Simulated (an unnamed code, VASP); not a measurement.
## One calculation of Fe, two programs

INCAR

```
  PREC = Accurate
  ENCUT = 600
  EDIFF = 1E-6
  ISMEAR = -1
  SIGMA = 0.05
  LREAL = F
  LASPH = T
  NELM = 200
  ALGO = Normal
  ISIF = 2
  LWAVE = F
  LCHARG = T
  ISPIN = 2
  MAGMOM = 2.138 2.138
  LORBIT = 11
  LMAXMIX = 4
  GGA = PE
  LELF = T
  LVHAR = T
  NBANDS = 19
  GGA_COMPAT = F
```

Contents of KPOINTS:

```
regular mesh
0
Gamma
  18 18 18
```

POSCAR

```
Fe
1.0
    2.7537754497      0.0000000000      0.0000000000
    0.0000000000      2.7537754497      0.0000000000
    0.0000000000      0.0000000000      2.7537754497
Fe
2
Direct
    0.0000000000      0.0000000000      0.0000000000
    0.5000000000      0.5000000000      0.5000000000
```

Input for the unnamed code:

```yaml
crystal:
  lattice:
    - [2.7537754497, 0.0, 0.0]
    - [0.0, 2.7537754497, 0.0]
    - [0.0, 0.0, 2.7537754497]
  atoms:
    - { symbol: Fe, position: [0.0, 0.0, 0.0], spin: 2.138 }
    - { symbol: Fe, position: [0.5, 0.5, 0.5], spin: 2.138 }
hamiltonian:
  xc: pbe
  pseudopotentials:
    kind: paw
    paw:
      Fe: "pseudopotentials/Fe.paw"
basis:
  ecutwfc: 420
  fft_grid_basis: typed
kpoints:
  mp_grid: { grid: [18, 18, 18], shift: [0, 0, 0] }
magnetization:
  spin_polarized: true
scf:
  occupations: { method: fermi_dirac, width: 0.05 }
output:
  stress: true
```

Alike in both runs: task single point; functional PBE; k mesh 18 × 18 × 18; occupations fermi-dirac, width 0.05 eV; collinear spin.

|  | VASP | unnamed code |
| --- | --- | --- |
| version | VASP 6.6.1 | unnamed code |
| potentials or method | VASP PAW PBE potentials, release 64 (Fe) | plane waves (420 eV) with PAW, scalar-relativistic |
| plane-wave cutoff (eV) | 600 | 420 |
| valence electrons in the cell | 16 | 32 |

|  | VASP | unnamed code | unnamed code less VASP |
| --- | --- | --- | --- |
| pressure (GPa) | 19.6 | 20.1 | +0.47 |
| net moment per atom (μB) | 2.06 | 2.05 | -0.014 |
| size of the moment on the site where the two differ most (μB) | 2.04 | 2.07 | +0.035 |

Site moments also hang on the region over which each program counts them. VASP's potentials hold 16 valence electrons a cell and the unnamed code's 32, so a difference there can come from the potentials and not from the codes.
